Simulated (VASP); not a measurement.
## AlN: single point with LDA

Crystal: AlN.

```
Al N
1.0
     3.05975    0.00000    0.00000
    -1.52988    2.64982    0.00000
     0.00000    0.00000    4.88578
Al N
2 2
Direct
  0.66667 0.33333 0.49872
  0.33333 0.66667 0.99872
  0.66667 0.33333 0.88128
  0.33333 0.66667 0.38128
```

```
Program                : VASP 6.6.1
Task                   : single point
Functional             : LDA
Potentials or basis    : VASP PAW LDA potentials, release 64 (Al, N)
Cutoff                 : 600 eV
k mesh                 : 9 × 9 × 6
Occupations            : gaussian, width 0.02 eV
Spin                   : no spin polarisation
Dipole correction      : no
Further INCAR settings : ALGO = Normal; EDIFF = 1e-06; NBANDS = 16
```

| Quantity | Value |
| --- | --- |
| Pressure | 7.4 GPa |
| Largest force | 0.007 eV/Å |
| Band gap on the k mesh | 4.69 eV |

Forces on the atoms (eV/Å):
```
Al   0.000  0.000 -0.007
Al   0.000  0.000 -0.007
N    0.000  0.000  0.007
N    0.000  0.000  0.007
```

Levels at points of the mesh, in eV from the valence-band top:
| k point | band 5 | band 6 | band 7 | band 8 | band 9 | band 10 | band 11 | band 12 |
| --- | --- | --- | --- | --- | --- | --- | --- | --- |
| (0.00, 0.00, 0.00) | -0.93 | -0.26 | -0.26 | 0.00 | 4.69 | 6.96 | 10.91 | 11.28 |
| (0.00, 0.00, 0.50) | -0.61 | -0.61 | -0.61 | -0.61 | 6.85 | 6.85 | 10.57 | 10.57 |

It took 24 s on 1 thread of Intel Xeon 8481C, on a shared host, peak memory 0.15 GiB.

Caveat: the cell stands under pressure. A k mesh can miss the band edges.
